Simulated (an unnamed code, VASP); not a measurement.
**Two plane-wave programs on Cs**

INCAR

```
PREC = Accurate ; ENCUT = 520
EDIFF = 1E-6 ; ISMEAR = -1
SIGMA = 0.1 ; LREAL = False
LASPH = True ; NELM = 80
ALGO = Normal ; ISIF = 2
LWAVE = False ; LCHARG = True
LELF = True ; LVHAR = True
NBANDS = 10
```

Contents of KPOINTS:

```
regular mesh
0
Gamma
  8 8 8
```

Contents of POSCAR:

```
Cs
1.0
   -2.8840810378      2.8840810378      2.8840810378
    2.8840810378     -2.8840810378      2.8840810378
    2.8840810378      2.8840810378     -2.8840810378
Cs
1
Direct
    0.0000000000      0.0000000000      0.0000000000
```

Input for the unnamed code:

```yaml
crystal:
  lattice:
    - [-2.8840810378, 2.8840810378, 2.8840810378]
    - [2.8840810378, -2.8840810378, 2.8840810378]
    - [2.8840810378, 2.8840810378, -2.8840810378]
  atoms:
    - { symbol: Cs, position: [0.0, 0.0, 0.0] }
hamiltonian:
  xc: lda
  pseudopotentials:
    kind: paw
    paw:
      Cs: "pseudopotentials/Cs.paw"
basis:
  ecutwfc: 800
  fft_grid_basis: typed
kpoints:
  mp_grid: { grid: [8, 8, 8], shift: [0, 0, 0] }
magnetization:
  spin_polarized: false
scf:
  occupations: { method: fermi_dirac, width: 0.1 }
  lower_state_search: "off"
output:
  stress: true
```

Alike in both runs: task single point; functional LDA; k mesh 8 × 8 × 8; occupations fermi-dirac, width 0.1 eV; no spin polarisation.

|  | VASP | unnamed code |
| --- | --- | --- |
| version | VASP 6.6.1 | unnamed code |
| potentials or method | VASP PAW LDA potentials, release 64 (Cs_sv), cutoff 520 eV | plane waves (800 eV) with PAW, scalar-relativistic |
| valence electrons in the cell | 9 | 9 |

```tsv
	VASP	unnamed code	unnamed code less VASP
pressure (GPa)	0.0	0.0	+0.01
```

LDA's correlation is that of Perdew and Zunger in VASP and of Perdew and Wang (1992) in the unnamed code.

Neither program's run includes spin-orbit coupling.

Time and hardware:

|  | unnamed code | VASP |
| --- | --- | --- |
| wall time | 1.3 s | not given |
| run on | 2 threads | 1 core |
| processor | Arm Neoverse V2 | Intel Xeon 6975P-C |
| launch command | `dft run input.yaml --threads 2 --pin off --max-ram 5120MiB --backend cpu --events-out ev --progress --plain --runs-dir out` | `mpirun -np 1 vasp_std > vasp.out` |

Each run was timed once on a shared host, so it is rough. A run may also have computed things that aren't shown. The unnamed code was a development build. These times show the scale of the cost.
